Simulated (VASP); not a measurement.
Zr2NbN3:

```
CELL_PARAMETERS angstrom
5.36697 0.00000 0.00000
-2.68348 4.64793 0.00000
0.00000 0.00000 3.09355
ATOMIC_POSITIONS crystal
Zr 0.33333 0.66667 0.00000
Zr 0.66667 0.33333 0.00000
Nb 0.00000 0.00000 0.50000
N 0.50000 0.00000 0.50000
N 0.00000 0.50000 0.50000
N 0.50000 0.50000 0.50000
```

The cell was generated, and may not be a known phase.

```yaml
Program: VASP 6.6.1
Task: relaxation of cell and atoms
Functional: PBE
Potentials_or_basis: VASP PAW PBE potentials, release 64 (Zr_sv, Nb_sv, N)
Cutoff: 600 eV
k_mesh: 6 × 6 × 6
Occupations: gaussian, width 0.1 eV
Spin: no spin polarisation
```

At the start: pressure -0.1 GPa; volume 12.86 Å³/atom.

Question: How do energy, volume and symmetry change on relaxing?

Answer: Over 5 steps the energy falls by 5.6 meV/atom and the volume is 12.96 Å³/atom (+0.8 %); space group P6/mmm (No. 191, to 0.1 Å) before and after.

Step by step:
| step | energy change (eV) | largest force (eV/Å) | pressure (GPa) | volume (Å³) |
| --- | --- | --- | --- | --- |
| 1 | 0.0000 | 0.0000 | -0.06 | 77.17 |
| 2 | -0.0253 | 0.0000 | 2.44 | 77.09 |
| 3 | -0.0300 | 0.0000 | 1.70 | 77.12 |
| 4 | -0.0286 | 0.0000 | -1.96 | 78.56 |
| 5 | -0.0335 | 0.0000 | 0.00 | 77.77 |

Final structure:
```
Zr Nb N
1.0
     5.42681    0.00000    0.00000
    -2.71341    4.69976    0.00000
     0.00000    0.00000    3.04918
Zr Nb N
2 1 3
Direct
  0.33333 0.66667 0.00000
  0.66667 0.33333 0.00000
  0.00000 0.00000 0.50000
  0.50000 0.00000 0.50000
  0.00000 0.50000 0.50000
  0.50000 0.50000 0.50000
```

Run time: the PBE cell relaxation behind this (6 atoms in its input) took 3.6 min on one MPI rank of Intel Xeon 6975P-C (Granite Rapids). Command: `mpirun -np 1 vasp_std > vasp.out`. The host was shared with other jobs, which can slow a run.
